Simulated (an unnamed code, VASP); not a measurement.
## Al2Ru in VASP and in the unnamed code

INCAR

```
PREC = Accurate
ENCUT = 500
EDIFF = 1E-6
ISMEAR = 0
SIGMA = 0.15
LREAL = False
LASPH = True
NELM = 120
ALGO = Normal
ISIF = 2
LWAVE = False
LCHARG = True
GGA = PS
LELF = True
LVHAR = True
NBANDS = 17
GGA_COMPAT = False
```

KPOINTS

```
Automatic mesh
0
Gamma
  22 22 22
```

File POSCAR:

```
Al2Ru
1.0
   -1.5606788820      1.5606788820      4.2115520738
    1.5606788820     -1.5606788820      4.2115520738
    1.5606788820      1.5606788820     -4.2115520738
Al Ru
2 1
Direct
    0.6590760825      0.6590760825      0.0000000000
    0.3409239175      0.3409239175      0.0000000000
   -0.0178081616     -0.0178081616      0.0000000000
```

Input for the unnamed code:

```yaml
crystal:
  lattice:
    - [-1.560678882, 1.560678882, 4.2115520738]
    - [1.560678882, -1.560678882, 4.2115520738]
    - [1.560678882, 1.560678882, -4.2115520738]
  atoms:
    - { symbol: Al, position: [0.6590760825, 0.6590760825, 0.0] }
    - { symbol: Al, position: [0.3409239175, 0.3409239175, 0.0] }
    - { symbol: Ru, position: [-0.0178081616, -0.0178081616, 0.0] }
basis:
  ecutwfc: 420
kpoints:
  mp_grid: { grid: [22, 22, 22] }
hamiltonian:
  xc: pbesol
scf:
  occupations: { method: gaussian, width: 0.15 }
output:
  forces: true
  stress: true
  eigenvalues: true
```

Alike in both runs: task single point; functional PBEsol; k mesh 22 × 22 × 22; occupations gaussian, width 0.15 eV; no spin polarisation.

|  | VASP | unnamed code |
| --- | --- | --- |
| version | VASP 6.6.1 | unnamed code |
| potentials or method | VASP PAW PBE potentials, release 64 (Al, Ru_pv) | scalar-relativistic, plane waves, PAW |
| plane-wave cutoff (eV) | 500 | 420 |
| valence electrons in the cell | 20 | 22 |

The unnamed code gave:

| Quantity | Value |
| --- | --- |
| gap on the k mesh at the Fermi level (eV) | none |
| pressure (GPa) | 1.4 |
| traceless stress, the component that is largest in VASP (GPa) | 0.07 |
| rms of the force components (eV/Å) | 0.507 |

**Question.** What did VASP give for the same quantities?

**Answer.** gap on the k mesh at the Fermi level (eV): none; pressure (GPa): 1.5; traceless stress, the component that is largest in VASP (GPa): 0.08; rms of the force components (eV/Å): 0.511.

VASP's potentials were made for PBE, not for PBEsol. Atom by atom the forces differ by 0.005 eV/Å (rms over components). A gap of «none» marks a metal or a gap that the smearing closes. VASP's potentials hold 20 valence electrons a cell and the unnamed code's 22, so a difference there can come from the potentials and not from the codes.

Cost of the runs:

|  | VASP | unnamed code |
| --- | --- | --- |
| wall time | not given | 14 s |
| run on | 1 core | 2 threads |
| processor | virtual AMD Turin | Intel Xeon Platinum 8488C (Sapphire Rapids) |
| launch command | `mpirun -np 1 vasp_std > vasp.out` | `dft run input.yaml --threads 2 --pin off --max-ram 5120MiB --backend cpu --events-out ev --progress --plain --runs-dir out` |

Each run was timed once on a host shared with other jobs, which can slow it. A run may also have computed things that aren't shown. The unnamed code was a development build. These times show the scale of the cost.
